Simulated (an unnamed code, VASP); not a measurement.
## AlAs: VASP beside the unnamed code

The input INCAR:

```
SYSTEM = AlAs
PREC = Accurate
ENCUT = 400
EDIFF = 1E-6
ISMEAR = 0
SIGMA = 0.05
LREAL = .FALSE.
LASPH = .TRUE.
NELM = 120
ALGO = Normal
ISIF = 2
LWAVE = .FALSE.
LCHARG = .TRUE.
LDIPOL = .TRUE.
IDIPOL = 3
DIPOL = 0.5 0.5 0.366
GGA = PE
IVDW = 12
LELF = .TRUE.
LVHAR = .TRUE.
LVACPOTAV = .TRUE.
NBANDS = 16
GGA_COMPAT = .FALSE.
NELMDL = -8
```

KPOINTS

```
regular mesh
0
G
  9 9 1
  0 0 0
```

Contents of POSCAR:

```
AlAs
1.0
    4.0381638309      0.0000000000      0.0000000000
   -2.0190819154      3.4971524622      0.0000000000
    0.0000000000      0.0000000000     18.4172773539
Al As
2 2
Direct
    0.3333333333      0.6666666667      0.2692384212
    0.8888888889      1.4444444444      0.4879807792
    0.6666666667      0.3333333333      0.2443357894
    1.2222222222      1.1111111111      0.4630781474
```

Input for the unnamed code:

```yaml
crystal:
  lattice:
    - [4.0381638309, 0.0, 0.0]
    - [-2.0190819154, 3.4971524622, 0.0]
    - [0.0, 0.0, 18.4172773539]
  atoms:
    - { symbol: Al, position: [0.3333333333, 0.6666666667, 0.2692384212] }
    - { symbol: As, position: [0.6666666667, 0.3333333333, 0.2443357894] }
    - { symbol: Al, position: [0.8888888889, 1.4444444444, 0.4879807792] }
    - { symbol: As, position: [1.2222222222, 1.1111111111, 0.4630781474] }
basis:
  ecutwfc: 420
kpoints:
  mp_grid: { grid: [9, 9, 1] }
hamiltonian:
  xc: pbe
  pseudopotentials: { kind: paw, paw: { folder: soft_1 } }
  dispersion: d3bj
scf:
  occupations: { method: gaussian, width: 0.05 }
output:
  forces: true
  eigenvalues: true
efield:
  axis: 3
  dipole_correction: true
  ramp_width: 0.04
```

Alike in both runs: task single point; functional PBE; dispersion D3(BJ); k mesh 9 × 9 × 1; occupations gaussian, width 0.05 eV; no spin polarisation.

|  | VASP | unnamed code |
| --- | --- | --- |
| version | VASP 6.6.1 | unnamed code |
| potentials or method | VASP PAW PBE potentials, release 64 (Al, As), cutoff 400 eV | scalar-relativistic, plane waves, PAW |
| valence electrons in the cell | 16 | 36 |

```csv
,VASP,unnamed code,unnamed code less VASP
gap on the k mesh at the Fermi level (eV),1.14,1.14,+0.002
least direct gap on the mesh (eV),1.39,1.40,+0.007
rms of the force components (eV/Å),0.059,0.057,-0.0018
```

VASP's potentials hold 16 valence electrons a cell and the unnamed code's 36, so a difference there can come from the potentials and not from the codes.

How long it took:

|  | VASP | unnamed code |
| --- | --- | --- |
| wall time | not given | 18 s |
| run on | 1 core | 1 thread |
| processor | Intel Xeon 6975P-C (Granite Rapids) | Arm Neoverse V2 |
| launch command | `mpirun -np 1 vasp_std > vasp.out` | `dft run input.yaml --threads 1 --pin off --max-ram 3072MiB --backend cpu --events-out ev --progress --plain --runs-dir out` |

Each run was timed once on a shared host, so it is rough. A time includes anything else that the run computed. The unnamed code was a development build. These times show the scale of the cost.
